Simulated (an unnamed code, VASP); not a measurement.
# One calculation of TaInS3, two programs

Contents of INCAR:

```
PREC = Accurate ; ENCUT = 500
EDIFF = 1E-6 ; ISMEAR = 0
SIGMA = 0.05 ; LREAL = F
LASPH = T ; NELM = 120
ALGO = Normal ; ISIF = 2
LWAVE = F ; LCHARG = F
GGA = PE ; NBANDS = 29
GGA_COMPAT = F
```

KPOINTS

```
regular mesh
0
Gamma
  4 4 4
```

The input POSCAR:

```
TaInS3
1.0
    4.8884136298      0.0000000000      0.0000000000
    0.0000000000      4.8884136298      0.0000000000
    0.0000000000      0.0000000000      4.8884136298
In Ta S
1 1 3
Direct
    0.0000000000      0.0000000000      0.0000000000
    0.5000000000      0.5000000000      0.5000000000
    0.5000000000      0.5000000000      0.0000000000
    0.5000000000      0.0000000000      0.5000000000
    0.0000000000      0.5000000000      0.5000000000
```

Input for the unnamed code:

```yaml
crystal:
  lattice:
    - [4.8884136298, 0.0, 0.0]
    - [0.0, 4.8884136298, 0.0]
    - [0.0, 0.0, 4.8884136298]
  atoms:
    - { symbol: In, position: [0.0, 0.0, 0.0] }
    - { symbol: Ta, position: [0.5, 0.5, 0.5] }
    - { symbol: S, position: [0.5, 0.5, 0.0] }
    - { symbol: S, position: [0.5, 0.0, 0.5] }
    - { symbol: S, position: [0.0, 0.5, 0.5] }
basis:
  ecutwfc: 420
kpoints:
  mp_grid: { grid: [4, 4, 4] }
hamiltonian:
  xc: pbe
scf:
  occupations: { method: gaussian, width: 0.05 }
output:
  forces: true
  stress: true
  eigenvalues: true
```

Alike in both runs: task single point; functional PBE; k mesh 4 × 4 × 4; occupations gaussian, width 0.05 eV; no spin polarisation.

|  | VASP | unnamed code |
| --- | --- | --- |
| version | VASP 6.6.1 | unnamed code |
| potentials or method | VASP PAW PBE potentials, release 64 (In_d, Ta_pv, S) | scalar-relativistic, plane waves, PAW |
| plane-wave cutoff (eV) | 500 | 420 |
| valence electrons in the cell | 42 | 44 |

```tsv
	VASP	unnamed code	unnamed code less VASP
gap on the k mesh at the Fermi level (eV)	none	none	-
pressure (GPa)	-2.2	-2.2	+0.02
```

A gap of «none» marks a metal or a gap that the smearing closes. VASP's potentials hold 42 valence electrons a cell and the unnamed code's 44, so a difference there can come from the potentials and not from the codes.

Spin-orbit coupling is off throughout.

Time and hardware:

|  | unnamed code | VASP |
| --- | --- | --- |
| wall time | 2.7 s | not given |
| run on | 1 thread | 1 core |
| processor | not recorded | Intel Xeon 8259CL |
| launch command | `dft run input.yaml --threads 1 --pin off --max-ram 1228MiB --backend cpu --events-out ev --progress --plain --runs-dir out` | `mpirun -np 1 vasp_std > vasp.out` |

Each time is that of a single run on a shared host, so it is rough. A time includes anything else that the run computed. The unnamed code was a development build. These times show the scale of the cost.
